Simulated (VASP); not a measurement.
# Nb3Sn (Fm-3m) in VASP: relaxation of cell and atoms with r2SCAN

Aim: the relaxation of cell and atoms of Nb3Sn with r2SCAN.

Program: VASP 6.6.1. These are calculated values, not measurements. Logs are shortened: lines on timing, memory, paths and dates and some standing lists are left out, and cuts for length are marked.

## 1. The cell of the first run

The structure is cubic, space group Fm-3m (No. 225). Conventional cell: a = 6.684 Å, b = 6.684 Å, c = 6.684 Å, α = 90.00°, β = 90.00°, γ = 90.00°. Nb (site symmetry m-3m) has 8 Nb at 2.89 Å and 6 Sn at 3.34 Å within 3.8 Å. Nb (site symmetry -43m) has 10 Nb at 2.89 to 3.34 Å and 4 Sn at 2.89 Å within 3.8 Å. Sn (site symmetry m-3m) has 14 Nb at 2.89 to 3.34 Å within 3.8 Å.

## 2. Relaxation of cell and atoms, r2SCAN

Input file POSCAR:

```
Nb3Sn
1.0
    0.0000000000      3.3420939955      3.3420939955
    3.3420939955      0.0000000000      3.3420939955
    3.3420939955      3.3420939955      0.0000000000
Nb Sn
3 1
Direct
    0.5000000000      0.5000000000      0.5000000000
    0.2500000000      0.2500000000      0.2500000000
    0.7500000000      0.7500000000      0.7500000000
    0.0000000000      0.0000000000      0.0000000000
```

Input file INCAR.step1:

```
PREC     = Accurate       # precision mode
ENCUT    = 600            # plane-wave cutoff, eV
ISMEAR   = 0              # smearing method
SIGMA    = 0.1            # smearing width, eV
LREAL    = F              # projectors in reciprocal space
LASPH    = T              # aspherical terms in the spheres
NELM     = 80             # most SCF steps
GGA      = PE             # functional
ALGO     = Normal         # electronic algorithm
EDIFF    = 1E-4           # SCF threshold, eV
LWAVE    = T              # write WAVECAR
LCHARG   = F              # write CHGCAR
```

Input file INCAR.step2:

```
PREC     = Accurate       # precision mode
ENCUT    = 600            # plane-wave cutoff, eV
EDIFF    = 1E-6           # SCF threshold, eV
ISMEAR   = 0              # smearing method
SIGMA    = 0.1            # smearing width, eV
LREAL    = F              # projectors in reciprocal space
LASPH    = T              # aspherical terms in the spheres
NELM     = 80             # most SCF steps
ALGO     = Normal         # electronic algorithm
ISIF     = 3              # what is computed and relaxed
LWAVE    = F              # write WAVECAR
LCHARG   = F              # write CHGCAR
METAGGA  = R2SCAN         # meta-GGA
LMIXTAU  = T            
IBRION   = 2              # ionic algorithm
NSW      = 100            # ionic steps
EDIFFG   = -0.01          # ionic threshold
ISTART   = 1
```

Input file KPOINTS:

```
Automatic mesh
0
Gamma
  12 12 12
```

Potentials or basis: VASP PAW PBE potentials, release 64 (Nb_sv, Sn_d).

Command:

```
cat potpaw_PBE.64/Nb_sv/POTCAR potpaw_PBE.64/Sn_d/POTCAR > POTCAR
cp INCAR.step1 INCAR
mpirun -np 1 vasp_std > vasp.out
cp INCAR.step2 INCAR
mpirun -np 1 vasp_std > vasp.out
```

OUTCAR:

```text
PREC = Accurate
   ENCUT = 600
   EDIFF = 1E-6
   ISMEAR = 0
   LREAL = F
   LASPH = T
   NELM = 80
   ISIF = 3
   METAGGA = R2SCAN
   IBRION = 2
   NSW = 100
   EDIFFG = -0.01
   ISTART = 1

 ion  position               nearest neighbor table
   1  0.500  0.500  0.500-   2 2.89   2 2.89   2 2.89   3 2.89   3 2.89   3 2.89   3 2.89   2 2.89
                             4 3.34   4 3.34   4 3.34   4 3.34   4 3.34   4 3.34
   2  0.250  0.250  0.250-   4 2.89   4 2.89   4 2.89   1 2.89   1 2.89   1 2.89   4 2.89   1 2.89

   3  0.750  0.750  0.750-   1 2.89   1 2.89   1 2.89   4 2.89   4 2.89   4 2.89   4 2.89   1 2.89

   4  0.000  0.000  0.000-   3 2.89   3 2.89   3 2.89   2 2.89   2 2.89   2 2.89   3 2.89   2 2.89
                             1 3.34   1 3.34   1 3.34   1 3.34   1 3.34   1 3.34

  LATTYP: Found a face centered cubic cell.
 ALAT       =     6.6841879910

  Lattice vectors:

 A1 = (   0.0000000000,   3.3420939955,   3.3420939955)
 A2 = (   3.3420939955,   0.0000000000,   3.3420939955)
 A3 = (   3.3420939955,   3.3420939955,   0.0000000000)

Analysis of symmetry for initial positions (statically):
=====================================================================
 Subroutine PRICEL returns:
 Original cell was already a primitive cell.

 Routine SETGRP: Setting up the symmetry group for a
 face centered cubic supercell.

 Subroutine GETGRP returns: Found 48 space group operations
 (whereof 48 operations were pure point group operations)
 out of a pool of 48 trial point group operations.

The static configuration has the point symmetry O_h .

Analysis of symmetry for dynamics (positions and initial velocities):
=====================================================================
 Subroutine PRICEL returns:
 Original cell was already a primitive cell.

 Routine SETGRP: Setting up the symmetry group for a
 face centered cubic supercell.

 Subroutine GETGRP returns: Found 48 space group operations
 (whereof 48 operations were pure point group operations)
 out of a pool of 48 trial point group operations.

The dynamic configuration has the point symmetry O_h .

 Subroutine INISYM returns: Found 48 space group operations
 (whereof 48 operations are pure point group operations),
 and found     1 'primitive' translations

----------------------------------------------------------------------------------------

                                     Primitive cell

  volume of cell :      74.6597

  direct lattice vectors                    reciprocal lattice vectors
     0.000000000  3.342093995  3.342093995    -0.149606804  0.149606804  0.149606804
     3.342093995  0.000000000  3.342093995     0.149606804 -0.149606804  0.149606804
     3.342093995  3.342093995  0.000000000     0.149606804  0.149606804 -0.149606804

  length of vectors
     4.726434655  4.726434655  4.726434655     0.259126585  0.259126585  0.259126585

  position of ions in fractional coordinates (direct lattice)
     0.500000000  0.500000000  0.500000000
     0.250000000  0.250000000  0.250000000
     0.750000000  0.750000000  0.750000000
     0.000000000  0.000000000  0.000000000

  ion indices of the primitive-cell ions
   primitive index   ion index
                 1           1
                 2           2
                 3           3
                 4           4

----------------------------------------------------------------------------------------

 KPOINTS: Automatic mesh

Automatic generation of k-mesh.
 Grid dimensions read from file:
 generate k-points for:   12   12   12

 Generating k-lattice:

  Cartesian coordinates                     Fractional coordinates (reciprocal lattice)
    -0.012467234  0.012467234  0.012467234     0.083333333  0.000000000  0.000000000
     0.012467234 -0.012467234  0.012467234     0.000000000  0.083333333  0.000000000
     0.012467234  0.012467234 -0.012467234     0.000000000  0.000000000  0.083333333

  Length of vectors
     0.021593882  0.021593882  0.021593882

  Shift w.r.t. Gamma in fractional coordinates (k-lattice)
     0.000000000  0.000000000  0.000000000

 Subroutine IBZKPT returns following result:
 ===========================================

 Found     72 irreducible k-points:

 Following reciprocal coordinates:
            Coordinates               Weight
  0.000000  0.000000  0.000000      1.000000
  0.083333  0.000000  0.000000      8.000000
  0.166667  0.000000  0.000000      8.000000
  0.250000  0.000000  0.000000      8.000000
  0.333333  0.000000  0.000000      8.000000
  0.416667  0.000000  0.000000      8.000000
[... 16 lines left out ...]
  0.500000  0.166667  0.000000     24.000000
 -0.416667  0.166667  0.000000     24.000000
 [... further k-points ...]
   k-points           NKPTS =     72   k-points in BZ     NKDIM =     72   number of bands    NBANDS=     31
   number of dos      NEDOS =    301   number of ions     NIONS =      4
   total plane-waves  NPLWV =  64000
   dimension x,y,z NGX =    40 NGY =   40 NGZ =   40
   dimension x,y,z NGXF=    80 NGYF=   80 NGZF=   80
   ions per type =               3   1
   NGX,Y,Z   is equivalent  to a cutoff of  14.07, 14.07, 14.07 a.u.
   NGXF,Y,Z  is equivalent  to a cutoff of  28.14, 28.14, 28.14 a.u.
 SYSTEM =  unknown system
   PREC   = accura    normal or accurate (medium, high low for compatibility)
   ISTART =      1    job   : 0-new  1-cont  2-samecut
   ICHARG =      0    charge: 1-file 2-atom 10-const
   ISPIN  =      1    spin polarized calculation?
   LNONCOLLINEAR =      F non collinear calculations
   LSORBIT =      F    spin-orbit coupling
   LASPH  =      T    aspherical Exc in radial PAW
   ENCUT  =  600.0 eV  44.10 Ry    6.64 a.u.   9.44  9.44  9.44*2*pi/ulx,y,z
   NELM   =     80;   NELMIN=  2; NELMDL=  0     # of ELM steps
   EDIFF  = 0.1E-05   stopping-criterion for ELM
   LREAL  =      F    real-space projection
   EDIFFG = -.1E-01   stopping-criterion for IOM
   NSW    =    100    number of steps for IOM
   IBRION =      2    ionic relax: 0-MD 1-quasi-New 2-CG
   NFREE  =      1    steps in history (QN), initial steepest desc. (CG)
   ISIF   =      3    stress and relaxation
   ISYM   =      2    0-nonsym 1-usesym 2-fastsym
   POTIM  = 0.5000    time-step for ionic-motion
   TEBEG  =    0.0;   TEEND  =   0.0 temperature during run
   PSTRESS=    0.0 pullay stress
   NELECT =      53.0000    total number of electrons
   NUPDOWN=      -1.0000    fix difference up-down
   EMIN   =  10.00;   EMAX   =-10.00  energy-range for DOS
   EFERMI =   0.00;   METHOD = LEGACY
   ISMEAR =     0;   SIGMA  =   0.10  broadening in eV -4-tet -1-fermi 0-gaus
   EFERMI_NEDOS =   21; number of points for ismear=-14 and -15
   IALGO  =     38    algorithm
   IMIX   =      4    mixing-type and parameters
     AMIX     =   0.40;   BMIX     =  1.00
     AMIX_MAG =   1.60;   BMIX_MAG =  1.00
  volume/ion in A,a.u.               =      18.66       125.96
  Fermi-wavevector in a.u.,A,eV,Ry     =   1.460399  2.759754 29.018024  2.132765
  Thomas-Fermi vector in A             =   2.576853
   LORBIT       =      0    0 simple, 1 ext, 2 COOP (PROOUT), +10 PAW based schemes
   METAGGA = R2SCAN    functional components
   LHFCALC =     F    Hartree Fock is set to
   AEXX    =    0.0000 exact exchange contribution
   IVDW    =     0    specifies the selected vdW correction
   LEPSILON=     F    determine dielectric tensor
   LRPA    =     F    only Hartree local field effects (RPA)
 conjugate gradient relaxation of ions
 non-spin polarized calculation
 Gauss-broadening in eV      SIGMA  =   0.10
  energy-cutoff  :      600.00
  volume of cell :       74.66
 maximum number of plane-waves:      2523
 NGX is ok and might be reduce to    40
   NGX = 19   NGY = 19   NGZ = 19

--------------------------------------- Ionic step        1  -------------------------------------------

 number of electron      53.0000002 magnetization

 Free energy of the ion-electron system (eV)
  ---------------------------------------------------
  ext. energy  EPLUGINS =         0.00000000
  ---------------------------------------------------
  free energy    TOTEN  =       -99.42501665 eV

  energy without entropy =      -99.40087718  energy(sigma->0) =      -99.41294692

------------------------ aborting loop because EDIFF is reached ----------------------------------------

  FORCE on cell =-STRESS in cart. coord.  units (eV):
  Direction    XX          YY          ZZ          XY          YZ          ZX
  --------------------------------------------------------------------------------------
  -------------------------------------------------------------------------------------
  Total        0.0832638      0.0832638      0.0832638      0.0000000     -0.0000000     -0.0000000
  in kB        1.7868194      1.7868194      1.7868194      0.0000000     -0.0000000     -0.0000000
  external PRESSURE =       1.7868194 kB  Pullay stress =       0.0000000 kB
[... 61 lines left out ...]
  energy  without entropy=      -99.4006860999  energy(sigma->0) =      -99.41280713

--------------------------------------- Ionic step        3  -------------------------------------------

 number of electron      53.0000002 magnetization

 Free energy of the ion-electron system (eV)
  ---------------------------------------------------
  ext. energy  EPLUGINS =         0.00000000
  ---------------------------------------------------
  free energy    TOTEN  =       -99.42506839 eV

  energy without entropy =      -99.40088968  energy(sigma->0) =      -99.41297904

 E-fermi :  11.6112     XC(G=0): -13.4139

 val. band max:       11.6092474635   @ k =  -0.1667   0.2500   0.0833
 cond. band min:      11.6156908474   @ k =  -0.4167   0.2500   0.0000
 fundamental gap:      0.0064433839
 Fermi energy:        11.6112357785

 k-point     1 :       0.0000    0.0000    0.0000
  band No.  band energies     occupation
      1     -45.0726      2.00000
      2     -44.9711      2.00000
      3     -44.5919      2.00000
      4     -20.5160      2.00000
      5     -20.5160      2.00000
      6     -20.5160      2.00000
[... 805 lines left out ...]
     30      13.6381      0.00000
     31      14.3623      0.00000

 [... further k-points ...]

------------------------ aborting loop because EDIFF is reached ----------------------------------------

  FORCE on cell =-STRESS in cart. coord.  units (eV):
  Direction    XX          YY          ZZ          XY          YZ          ZX
  --------------------------------------------------------------------------------------
  -------------------------------------------------------------------------------------
  Total       -0.0002706     -0.0002706     -0.0002706     -0.0000000     -0.0000000     -0.0000000
  in kB       -0.0058011     -0.0058011     -0.0058011     -0.0000000     -0.0000000     -0.0000000
  external PRESSURE =      -0.0058011 kB  Pullay stress =       0.0000000 kB
[... 19 lines left out ...]
  FREE ENERGIE OF THE ION-ELECTRON SYSTEM (eV)
  ---------------------------------------------------
  free  energy   TOTEN  =       -99.4250683887 eV

  energy  without entropy=      -99.4008896833  energy(sigma->0) =      -99.41297904

 reached required accuracy - stopping structural energy minimisation
```

It took 54 min on 1 thread of Oxide Virtual Turin-like, shared host; peak memory 0.36 GiB.

Results:

| Property | Result |
| --- | --- |
| Free energy | -99.4251 eV |
| Relaxed volume | 18.69 Å³/atom |
| Relaxed cell | a = 4.728 Å, b = 4.728 Å, c = 4.728 Å, α = 60.00°, β = 60.00°, γ = 60.00° |
| Space group after relaxing (to 0.1 Å) | Fm-3m (No. 225) |
| Energy gained by relaxing | 0.0 meV/atom |
| Ionic steps | 3 |
| Pressure after relaxing | 0.0 GPa |
| Band gap on the k mesh | zero (an odd number of electrons rules out a gap without spin polarisation) |

Final structure:
```xyz
4
Lattice="0.0000 3.3434 3.3434 3.3434 0.0000 3.3434 3.3434 3.3434 0.0000" Properties=species:S:1:pos:R:3 pbc="T T T"
Nb    3.3434    3.3434    3.3434
Nb    1.6717    1.6717    1.6717
Nb    5.0150    5.0150    5.0150
Sn    0.0000    0.0000    0.0000
```

Levels at points of the mesh, in eV from the Fermi level:
| k point | band 24 | band 25 | band 26 | band 27 | band 28 | band 29 |
| --- | --- | --- | --- | --- | --- | --- |
| (0.00, 0.00, 0.00) | -0.97 | -0.97 | -0.97 | 1.73 | 2.38 | 2.38 |
| (0.50, 0.00, 0.00) | -1.77 | -0.82 | -0.82 | 0.18 | 0.29 | 0.29 |
| (0.50, 0.50, 0.00) | -1.67 | -1.47 | -1.47 | 0.47 | 0.65 | 0.65 |

Caveat: the PAW data sets were made with another functional, which shifts forces and pressure a little; spin-orbit coupling is left out, which moves the levels of the heavy elements.
